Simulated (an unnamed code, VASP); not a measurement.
Two plane-wave programs on P

POSCAR

```
P
1.0
    1.7257251780      0.9963478961      3.1296800121
   -1.7257251780      0.9963478961      3.1296800121
    0.0000000000     -1.9926957921      3.1296800121
P
2
Direct
    0.7729197500      0.7729197500      0.7729197500
    0.2270802500      0.2270802500      0.2270802500
```

The input INCAR.step1:

```
SYSTEM = P
PREC = Accurate
ENCUT = 520
EDIFF = 1E-5
ISMEAR = -1
SIGMA = 0.05
LREAL = .False.
LASPH = .True.
NELM = 80
ALGO = Normal
ISIF = 2
LWAVE = .True.
NBANDS = 12
GGA = PE
```

The input INCAR.step2:

```
SYSTEM = P
PREC = Accurate
ENCUT = 520
EDIFF = 1E-7
ISMEAR = -1
SIGMA = 0.05
LREAL = .False.
LASPH = .True.
NELM = 80
ALGO = Normal
ISIF = 2
LWAVE = .False.
LCHARG = .True.
GGA = PE
LHFCALC = .True.
AEXX = 0.25
HFSCREEN = 0.2
PRECFOCK = Normal
LELF = .True.
LVHAR = .True.
NBANDS = 12
ISTART = 1
```

Contents of KPOINTS:

```
regular mesh
0
Gamma
  5 5 5
  0 0 0
```

Contents of input.yaml:

```yaml
crystal:
  lattice:
    - [1.725725178, 0.9963478961, 3.1296800121]
    - [-1.725725178, 0.9963478961, 3.1296800121]
    - [0.0, -1.9926957921, 3.1296800121]
  atoms:
    - { symbol: P, position: [0.77291975, 0.77291975, 0.77291975] }
    - { symbol: P, position: [0.22708025, 0.22708025, 0.22708025] }
hamiltonian:
  xc: { exchange: pbe, correlation: pbe, exx: { coeff: 0.25, omega: 0.2 } }
  pseudopotentials: { kind: paw }
kpoints:
  mp_grid: { grid: [5, 5, 5] }
scf:
  occupations: { method: fermi_dirac, width: 0.05 }
output:
  forces: true
  stress: true
  eigenvalues: true
```

Alike in both runs: task single point; functional PBE-based screened hybrid with a share of 0.25 of exact exchange and HFSCREEN = 0.2; k mesh 5 × 5 × 5; occupations fermi-dirac, width 0.05 eV; no spin polarisation.

|  | VASP | unnamed code |
| --- | --- | --- |
| version | VASP 6.6.1 | unnamed code |
| potentials or method | VASP PAW PBE potentials, release 64 (P) | unnamed-code PAW |
| plane-wave cutoff (eV) | 520 | 420 |
| valence electrons in the cell | 10 | 10 |

The unnamed code gave:

| Item | Value |
| --- | --- |
| gap on the k mesh at the Fermi level (eV) | none |
| pressure (GPa) | -0.8 |
| traceless stress, the component that is largest in VASP (GPa) | -0.16 |
| rms of the force components (eV/Å) | 0.111 |

Task: Which values does VASP return?

Result: gap on the k mesh at the Fermi level (eV): none; pressure (GPa): -1.5; traceless stress, the component that is largest in VASP (GPa): 0.01; rms of the force components (eV/Å): 0.155.

VASP's potentials were made for PBE, not for PBE-based screened hybrid. Atom by atom the forces differ by 0.044 eV/Å (rms over components). A gap of «none» marks a metal or a gap that the smearing closes.

The k mesh is coarse, so the values compare programs but aren't converged.

Cost of the runs:

|  | VASP | unnamed code |
| --- | --- | --- |
| wall time | not given | 37 s |
| run on | 1 core | 2 threads |
| processor | Intel Xeon Platinum 8259CL (Skylake/Cascade Lake) | AMD EPYC 7R13 (Zen 3) |
| GPUs | none | 1 NVIDIA H100 GPU |
| launch command | `mpirun -np 1 vasp_std > vasp.out` | not recorded |

Each time is that of a single run on a host shared with other jobs, which can slow it. A time includes anything else that the run computed. The unnamed code was a development build. These times show the scale of the cost.
